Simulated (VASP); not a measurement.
# CoO (I4/mmm) in VASP: single point with PBE

Aim: the single point of CoO with PBE.

Everything below comes from runs of VASP 6.6.1. Logs are shortened: lines on timing, memory, paths and dates and some standing lists are left out, and cuts for length are marked.

### Step 1. The cell of the first run

The structure is tetragonal, space group I4/mmm (No. 139). The conventional cell has a = 2.954 Å, b = 2.954 Å, c = 4.263 Å, α = 90.00°, β = 90.00°, γ = 90.00°. Co (site symmetry 4/mmm) has 6 O at 2.09 to 2.13 Å within 2.8 Å. O (site symmetry 4/mmm) has 6 Co at 2.09 to 2.13 Å within 2.8 Å.

### Step 2. Single point, PBE, collinear spin, ferromagnetic start (equal xx and yy strain of -2 %)

INCAR

```
SYSTEM = CoO
PREC = Accurate
ENCUT = 600
EDIFF = 1E-6
ISMEAR = -1
SIGMA = 0.05
LREAL = .False.
LASPH = .True.
NELM = 200
ALGO = Normal
ISIF = 2
LWAVE = .False.
LCHARG = .True.
ISPIN = 2
MAGMOM = 2 0
LORBIT = 11
LMAXMIX = 4
GGA = PE
LELF = .True.
LVHAR = .True.
NBANDS = 18
GGA_COMPAT = .False.
```

KPOINTS

```
Automatic mesh
0
Gamma
  16 16 16
  0 0 0
```

POSCAR

```
CoO
1.0
    0.0000000000      2.0888700000      2.1315000000
    2.0888700000      0.0000000000      2.1315000000
    2.0888700000      2.0888700000      0.0000000000
Co O
1 1
Direct
    0.0000000000      0.0000000000      0.0000000000
    0.5000000000      0.5000000000      0.5000000000
```

Potentials or basis: VASP PAW PBE potentials, release 64 (Co, O).

The run is started by

```console
> cat potpaw_PBE.64/Co/POTCAR potpaw_PBE.64/O/POTCAR > POTCAR
> mpirun -np 1 vasp_std > vasp.out
```

OUTCAR:

```text
SYSTEM = CoO
   PREC = Accurate
   ENCUT = 600
   EDIFF = 1E-6
   ISMEAR = -1
   LREAL = .False.
   LASPH = .True.
   NELM = 200
   ISIF = 2
   ISPIN = 2
   LORBIT = 11
   GGA = PE

 ion  position               nearest neighbor table
   1  0.000  0.000  0.000-   2 2.09   2 2.09   2 2.09   2 2.09   2 2.13   2 2.13
   2  0.500  0.500  0.500-   1 2.09   1 2.09   1 2.09   1 2.09   1 2.13   1 2.13

  LATTYP: Found a body centered tetragonal cell.
 ALAT       =     2.9541082840
 C/A-ratio  =     1.4430750636

  Lattice vectors:

 A1 = (  -2.0888700000,   0.0000000000,   2.1315000000)
 A2 = (   2.0888700000,   0.0000000000,   2.1315000000)
 A3 = (   0.0000000000,   2.0888700000,  -2.1315000000)

Analysis of symmetry for initial positions (statically):
=====================================================================
 Subroutine PRICEL returns:
 Original cell was already a primitive cell.

 Routine SETGRP: Setting up the symmetry group for a
 body centered tetragonal supercell.

 Subroutine GETGRP returns: Found 16 space group operations
 (whereof 16 operations were pure point group operations)
 out of a pool of 16 trial point group operations.

The static configuration has the point symmetry D_4h.

Analysis of symmetry for dynamics (positions and initial velocities):
=====================================================================
 Subroutine PRICEL returns:
 Original cell was already a primitive cell.

 Routine SETGRP: Setting up the symmetry group for a
 body centered tetragonal supercell.

 Subroutine GETGRP returns: Found 16 space group operations
 (whereof 16 operations were pure point group operations)
 out of a pool of 16 trial point group operations.

The dynamic configuration has the point symmetry D_4h.

Analysis of structural, dynamic, and magnetic symmetry:
=====================================================================
 Subroutine PRICEL returns:
 Original cell was already a primitive cell.

 Routine SETGRP: Setting up the symmetry group for a
 body centered tetragonal supercell.

 Subroutine GETGRP returns: Found 16 space group operations
 (whereof 16 operations were pure point group operations)
 out of a pool of 16 trial point group operations.

The overall configuration has the point symmetry D_4h.

 Subroutine INISYM returns: Found 16 space group operations
 (whereof 16 operations are pure point group operations),
 and found     1 'primitive' translations

----------------------------------------------------------------------------------------

                                     Primitive cell

  volume of cell :      18.6011

  direct lattice vectors                    reciprocal lattice vectors
     0.000000000  2.088870000  2.131500000    -0.239363867  0.239363867  0.234576589
     2.088870000  0.000000000  2.131500000     0.239363867 -0.239363867  0.234576589
     2.088870000  2.088870000  0.000000000     0.239363867  0.239363867 -0.234576589

  length of vectors
     2.984404484  2.984404484  2.954108284     0.411844992  0.411844992  0.411844992

  position of ions in fractional coordinates (direct lattice)
     0.000000000  0.000000000  0.000000000
     0.500000000  0.500000000  0.500000000

  ion indices of the primitive-cell ions
   primitive index   ion index
                 1           1
                 2           2

----------------------------------------------------------------------------------------

 KPOINTS: Automatic mesh

Automatic generation of k-mesh.
 Grid dimensions read from file:
 generate k-points for:   16   16   16

 Generating k-lattice:

  Cartesian coordinates                     Fractional coordinates (reciprocal lattice)
    -0.014960242  0.014960242  0.014661037     0.062500000  0.000000000  0.000000000
     0.014960242 -0.014960242  0.014661037     0.000000000  0.062500000  0.000000000
     0.014960242  0.014960242 -0.014661037     0.000000000  0.000000000  0.062500000

  Length of vectors
     0.025740312  0.025740312  0.025740312

  Shift w.r.t. Gamma in fractional coordinates (k-lattice)
     0.000000000  0.000000000  0.000000000

 Subroutine IBZKPT returns following result:
 ===========================================

 Found    349 irreducible k-points:

 Following reciprocal coordinates:
            Coordinates               Weight
  0.000000  0.000000  0.000000      1.000000
  0.062500 -0.000000  0.000000      8.000000
  0.125000 -0.000000  0.000000      8.000000
  0.187500 -0.000000  0.000000      8.000000
  0.250000 -0.000000  0.000000      8.000000
  0.312500 -0.000000  0.000000      8.000000
[... 16 lines left out ...]
 -0.125000  0.062500  0.000000      8.000000
 -0.062500  0.062500  0.000000      4.000000
 [... further k-points ...]
   k-points           NKPTS =    349   k-points in BZ     NKDIM =    349   number of bands    NBANDS=     18
   number of dos      NEDOS =    301   number of ions     NIONS =      2
   total plane-waves  NPLWV =  13824
   dimension x,y,z NGX =    24 NGY =   24 NGZ =   24
   dimension x,y,z NGXF=    48 NGYF=   48 NGZF=   48
   ions per type =               1   1
   NGX,Y,Z   is equivalent  to a cutoff of  13.37, 13.37, 13.51 a.u.
   NGXF,Y,Z  is equivalent  to a cutoff of  26.74, 26.74, 27.01 a.u.
 SYSTEM =  CoO
   PREC   = accura    normal or accurate (medium, high low for compatibility)
   ISTART =      0    job   : 0-new  1-cont  2-samecut
   ICHARG =      2    charge: 1-file 2-atom 10-const
   ISPIN  =      2    spin polarized calculation?
   LNONCOLLINEAR =      F non collinear calculations
   LSORBIT =      F    spin-orbit coupling
   LASPH  =      T    aspherical Exc in radial PAW
   ENCUT  =  600.0 eV  44.10 Ry    6.64 a.u.   5.96  5.96  5.90*2*pi/ulx,y,z
   NELM   =    200;   NELMIN=  2; NELMDL= -5     # of ELM steps
   EDIFF  = 0.1E-05   stopping-criterion for ELM
   LREAL  =      F    real-space projection
   EDIFFG = 0.1E-04   stopping-criterion for IOM
   NSW    =      0    number of steps for IOM
   IBRION =     -1    ionic relax: 0-MD 1-quasi-New 2-CG
   NFREE  =      0    steps in history (QN), initial steepest desc. (CG)
   ISIF   =      2    stress and relaxation
   ISYM   =      2    0-nonsym 1-usesym 2-fastsym
   POTIM  = 0.5000    time-step for ionic-motion
   TEBEG  =    0.0;   TEEND  =   0.0 temperature during run
   PSTRESS=    0.0 pullay stress
   NELECT =      15.0000    total number of electrons
   NUPDOWN=      -1.0000    fix difference up-down
   EMIN   =  10.00;   EMAX   =-10.00  energy-range for DOS
   EFERMI =   0.00;   METHOD = LEGACY
   ISMEAR =    -1;   SIGMA  =   0.05  broadening in eV -4-tet -1-fermi 0-gaus
   EFERMI_NEDOS =   21; number of points for ismear=-14 and -15
   IALGO  =     38    algorithm
   IMIX   =      4    mixing-type and parameters
     AMIX     =   0.40;   BMIX     =  1.00
     AMIX_MAG =   1.60;   BMIX_MAG =  1.00
  volume/ion in A,a.u.               =       9.30        62.76
  Fermi-wavevector in a.u.,A,eV,Ry     =   1.523793  2.879551 31.591965  2.321944
  Thomas-Fermi vector in A             =   2.632188
   LORBIT       =     11    0 simple, 1 ext, 2 COOP (PROOUT), +10 PAW based schemes
   GGA     = PE    functional components
   LHFCALC =     F    Hartree Fock is set to
   AEXX    =    0.0000 exact exchange contribution
   IVDW    =     0    specifies the selected vdW correction
   LEPSILON=     F    determine dielectric tensor
   LRPA    =     F    only Hartree local field effects (RPA)
 spin polarized calculation
  energy-cutoff  :      600.00
  volume of cell :       18.60
 maximum number of plane-waves:       636
   NGX = 11   NGY = 11   NGZ = 11

 number of electron      14.9999999 magnetization       2.7611819

 Free energy of the ion-electron system (eV)
  ---------------------------------------------------
  ext. energy  EPLUGINS =         0.00000000
  ---------------------------------------------------
  free energy    TOTEN  =       -13.05821764 eV

  energy without entropy =      -13.02280900  energy(sigma->0) =      -13.04051332

 E-fermi :   8.4550     XC(G=0): -12.6281

 val. band max:        8.4533190798   @ k =   0.3750  -0.0000   0.0000
 cond. band min:       8.4568189179   @ k =  -0.3750   0.0000   0.0625
 fundamental gap:      0.0034998381
 Fermi energy:         8.4549728828

 spin component 1

 k-point     1 :       0.0000    0.0000    0.0000
  band No.  band energies     occupation
      1     -12.1059      1.00000
      2       5.1371      1.00000
      3       5.1371      1.00000
      4       5.1944      1.00000
      5       5.2296      1.00000
      6       5.2362      1.00000
[... 10 lines left out ...]
     17      30.8770      0.00000
     18      33.4719      0.00000
[... 463 lines left out ...]
 k-point    24 :      -0.0625    0.0625    0.0000
  band No.  band energies     occupation
      1     -11.9890      1.00000
      2       3.9871      1.00000
      3       4.0707      1.00000
      4       4.6538      1.00000
      5       5.3419      1.00000
      6       5.5211      1.00000
[... 10 lines left out ...]
     17      31.8711      0.00000
     18      34.4484      0.00000

 [... further k-points ...]

 spin component 2

 k-point     1 :       0.0000    0.0000    0.0000
  band No.  band energies     occupation
      1     -11.6586      1.00000
      2       5.6240      1.00000
      3       5.6240      1.00000
      4       5.7203      1.00000
      5       7.2142      1.00000
      6       7.2959      1.00000
[... 10 lines left out ...]
     17      31.8129      0.00000
     18      34.3053      0.00000
[... 463 lines left out ...]
 k-point    24 :      -0.0625    0.0625    0.0000
  band No.  band energies     occupation
      1     -11.5393      1.00000
      2       4.7376      1.00000
      3       5.2028      1.00000
      4       5.4093      1.00000
      5       7.3529      1.00000
      6       7.4851      1.00000
[... 10 lines left out ...]
     17      32.6484      0.00000
     18      35.2969      0.00000

 [... further k-points ...]

------------------------ aborting loop because EDIFF is reached ----------------------------------------

  FORCE on cell =-STRESS in cart. coord.  units (eV):
  Direction    XX          YY          ZZ          XY          YZ          ZX
  --------------------------------------------------------------------------------------
  -------------------------------------------------------------------------------------
  Total        0.4923933      0.4923933      0.4096319      0.0000000      0.0000000      0.0000000
  in kB       42.4115909     42.4115909     35.2830551      0.0000000      0.0000000      0.0000000
  external PRESSURE =      40.0354123 kB  Pullay stress =       0.0000000 kB

 VOLUME and BASIS-vectors are now :
 -----------------------------------------------------------------------------
  energy-cutoff  :      600.00
  volume of cell :       18.60
      direct lattice vectors                 reciprocal lattice vectors
     0.000000000  2.088870000  2.131500000    -0.239363867  0.239363867  0.234576589
     2.088870000  0.000000000  2.131500000     0.239363867 -0.239363867  0.234576589
     2.088870000  2.088870000  0.000000000     0.239363867  0.239363867 -0.234576589

 POSITION                                       TOTAL-FORCE (eV/Angst)
 -----------------------------------------------------------------------------------
      0.00000      0.00000      0.00000         0.000000     -0.000000      0.000000
      2.08887      2.08887      2.13150        -0.000000      0.000000      0.000000
 -----------------------------------------------------------------------------------
    total drift:                                0.000000     -0.000000     -0.000000

  FREE ENERGIE OF THE ION-ELECTRON SYSTEM (eV)
  ---------------------------------------------------
  free  energy   TOTEN  =       -13.0582176396 eV

  energy  without entropy=      -13.0228090022  energy(sigma->0) =      -13.04051332

 total charge

# of ion       s       p       d       tot
------------------------------------------
    1        0.304   0.381   7.182   7.867
    2        1.554   3.439   0.000   4.993
--------------------------------------------------
tot          1.858   3.821   7.182  12.861

 magnetization (x)

# of ion       s       p       d       tot
------------------------------------------
    1        0.021   0.019   2.413   2.453
    2        0.029   0.233   0.000   0.262
--------------------------------------------------
tot          0.050   0.251   2.413   2.715
```

Wall time 4.3 min (1 thread of Oxide Virtual Turin-like, shared host); peak memory 0.29 GiB.

Results:

| Item | Value |
| --- | --- |
| Free energy | -13.0582 eV |
| Pressure | 4.0 GPa |
| Net moment | 2.76 μB per cell |
| Site moments | Co +2.45; O +0.26 μB |
| Valence electrons inside the program's atomic spheres | Co 7.87; O 4.99 |

Stress tensor (GPa, compression positive):
```
4.24 0.00 0.00
0.00 4.24 0.00
0.00 0.00 3.53
```

Caveat: the cell differs from its parent crystal (equal xx and yy strain of -2 %); the cell stands under pressure; a cell with one magnetic atom can't hold antiferromagnetic order, which such compounds often take; semilocal functionals often make such compounds metallic where correlation or magnetic order opens a gap, which also shifts bond lengths.
